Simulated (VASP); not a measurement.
**LiSe: relaxation of cell and atoms with PBE+D3(BJ)**

The system is LiSe.

```
Se Li
1.0
     3.70027    0.00000    0.00000
    -1.85014    3.84101   -0.55162
     0.00000   -0.65146    7.07661
Se Li
3 3
Cartesian
  1.2334 -0.4941 2.6186
  3.0834 0.5687 4.7939
  1.2333 2.2840 -0.1083
  -0.6168 0.8950 1.2548
  1.2333 1.9578 3.4307
  1.2340 -0.8199 6.1569
```

| Quantity | Value |
| --- | --- |
| Program | VASP 6.6.1 |
| Task | relaxation of cell and atoms |
| Functional | PBE |
| Dispersion | D3(BJ) |
| Potentials or basis | VASP PAW PBE potentials, release 64 (Se, Li_sv) |
| Cutoff | 600 eV |
| k mesh | 10 × 10 × 4 |
| Occupations | gaussian, width 0.1 eV |
| Spin | no spin polarisation |
| Dipole correction | no |
| Further INCAR settings | ALGO = Normal; EDIFF = 1e-07; IBRION = 2; EDIFFG = -0.025; NSW = 90; ISIF = 3 |

- Pressure after relaxing: -0.1 GPa
- Band gap on the k mesh: zero (an odd number of electrons rules out a gap without spin polarisation)
- Dispersion energy per atom: -0.338 eV

Forces in eV/Å, atoms in the order of the input:
```
Se   0.000  0.000  0.000
Se   0.000  0.002 -0.002
Se   0.000 -0.002  0.002
Li   0.000  0.000  0.001
Li   0.000  0.000 -0.001
Li  -0.001  0.000  0.000
```

Stress tensor (GPa, compression positive):
```
-0.12  0.00  0.00
 0.00 -0.21  0.04
 0.00  0.04  0.18
```

Final structure:
```yaml
crystal:
  lattice:
    - [3.70027, 0.00000, 0.00000]
    - [-1.85014, 3.84101, -0.55162]
    - [0.00000, -0.65146, 7.07661]
  atoms:
    - { symbol: Se, position: [0.29995, 0.93323, 0.36483] }
    - { symbol: Se, position: [0.96653, 0.26648, 0.69819] }
    - { symbol: Se, position: [0.63328, 0.59998, 0.03146] }
    - { symbol: Li, position: [0.96660, 0.26660, 0.19810] }
    - { symbol: Li, position: [0.63323, 0.59986, 0.53155] }
    - { symbol: Li, position: [0.30009, 0.93323, 0.86483] }
```

Levels at points of the mesh, in eV from the Fermi level:
| k point | band 9 | band 10 | band 11 | band 12 | band 13 | band 14 | band 15 | band 16 | band 17 |
| --- | --- | --- | --- | --- | --- | --- | --- | --- | --- |
| (0.00, 0.00, 0.00) | -2.81 | -2.04 | -2.04 | -1.72 | -1.72 | 0.79 | 1.85 | 3.08 | 3.75 |
| (0.50, 0.00, 0.00) | -4.52 | -3.68 | -2.24 | -2.24 | -1.10 | -1.10 | 1.15 | 3.21 | 4.49 |
| (0.00, 0.50, 0.00) | -4.76 | -2.93 | -1.37 | -0.54 | -0.54 | -0.37 | -0.36 | 4.00 | 5.39 |
| (0.00, 0.00, 0.50) | -2.64 | -2.25 | -1.47 | -0.30 | -0.30 | -0.15 | -0.15 | 2.50 | 3.84 |
| (0.50, 0.00, 0.50) | -4.36 | -3.29 | -3.29 | -1.40 | -1.40 | -1.34 | 1.50 | 2.96 | 3.99 |
| (0.00, 0.50, 0.50) | -3.74 | -2.75 | -2.75 | -2.28 | -2.28 | 0.88 | 1.87 | 5.03 | 5.03 |

Wall time 2.2 min on 1 thread of AMD EPYC 9R45 96-Core Processor (Zen 5), with other jobs on the host, peak memory 0.36 GiB.

Caveat: the cutoff is under 1.25 times the usual one of these potentials, so pressure, stress and relaxed cells hold a basis-set (Pulay) error; an odd number of electrons without spin polarisation forces a metal; a magnetic or distorted state may lie lower.
